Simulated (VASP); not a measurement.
The system is As.

```
CELL_PARAMETERS angstrom
1.87990 1.08536 3.51583
-1.87990 1.08536 3.51583
0.00000 -2.17072 3.51583
ATOMIC_POSITIONS crystal
As 0.22710 0.22710 0.22710
As 0.77290 0.77290 0.77290
```

Base run:

| Quantity | Value |
| --- | --- |
| Program | VASP 6.6.1 |
| Functional | r2SCAN |
| Potentials or basis | VASP PAW PBE potentials, release 64 (As) |
| Cutoff | 520 eV |
| k mesh | 12 × 12 × 12 |
| Occupations | gaussian, width 0.03 eV |
| Spin | non-collinear spin, zero start, spin-orbit coupling |
| Starting moments | [[0.0, 0.0, 0.0], [0.0, 0.0, 0.0]] μB |

Its results: pressure 1.5 GPa; net moment 0.00 μB per cell; largest force 0.012 eV/Å.

Problem. The run is repeated on the same cell with these changes: functional from r2SCAN to PBE. What comes out?

Solution. Pressure 3.6 GPa; net moment 0.00 μB per cell; largest force 0.286 eV/Å.

Caveats: the PAW data sets were made with another functional, which shifts forces and pressure a little (at least some runs); the cell stands under pressure (at least some runs).

Wall times with 2 atoms in the input: PBE single point with spin-orbit coupling, 2.7 min; r2SCAN single point with spin-orbit coupling, 22 min. They ran on one MPI rank of AMD EPYC 9R45 (Zen 5). Launch command: `mpirun -np 1 vasp_ncl > vasp.out`. Each time covers all that its run computed. The hosts were shared, so the times are rough.
